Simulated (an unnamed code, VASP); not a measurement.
Two plane-wave programs on OsI

```
CELL_PARAMETERS angstrom
1.69924 0.98106 5.41240
-1.69924 0.98106 5.41240
0.00000 -1.96212 5.41240
ATOMIC_POSITIONS crystal
Os 0.00000 0.00000 0.00000
I 0.50000 0.50000 0.50000
```

Alike in both runs: task relaxation of cell and atoms; functional PBE; k mesh 6 × 6 × 6; occupations gaussian, width 0.1 eV; collinear spin.

```csv
,VASP,unnamed code
version,VASP 6.6.1,unnamed code
potentials or method,"VASP PAW PBE potentials, release 64 (Os, I), cutoff 600 eV","scalar-relativistic, plane waves, PAW"
valence electrons in the cell,15,33
```

```csv
,VASP,unnamed code,unnamed code less VASP
"gap on the k mesh at the Fermi level, each at its own relaxed structure (eV)",none,none,-
net moment per atom (μB),0.00,0.00,0.000
relaxed volume (Å³/atom),19.82,19.80,-0.023
relaxed length of the cell vector where the two differ most in proportion (Å),4.601,4.613,+0.0124
```

A gap of «none» marks a metal or a gap that the smearing closes. VASP's potentials hold 15 valence electrons a cell and the unnamed code's 33, so a difference there can come from the potentials and not from the codes. The unnamed code's warnings: seeded moment not kept.

The k mesh is coarse, so the values compare programs but aren't converged. Neither program's run includes spin-orbit coupling. Noted on VASP's run: the volume moved by over 15 %.

How long it took:

- unnamed code: 51 s of wall time on 1 thread of an Arm Neoverse V1, started by `dft run input.yaml --threads 1 --pin off --max-ram 2560MiB --backend cpu --events-out ev --progress --plain --runs-dir out`.

Each run was timed once on a host shared with other jobs, which can slow it. The unnamed code's time covers its whole relaxation, of 8 steps. The unnamed code was a development build.
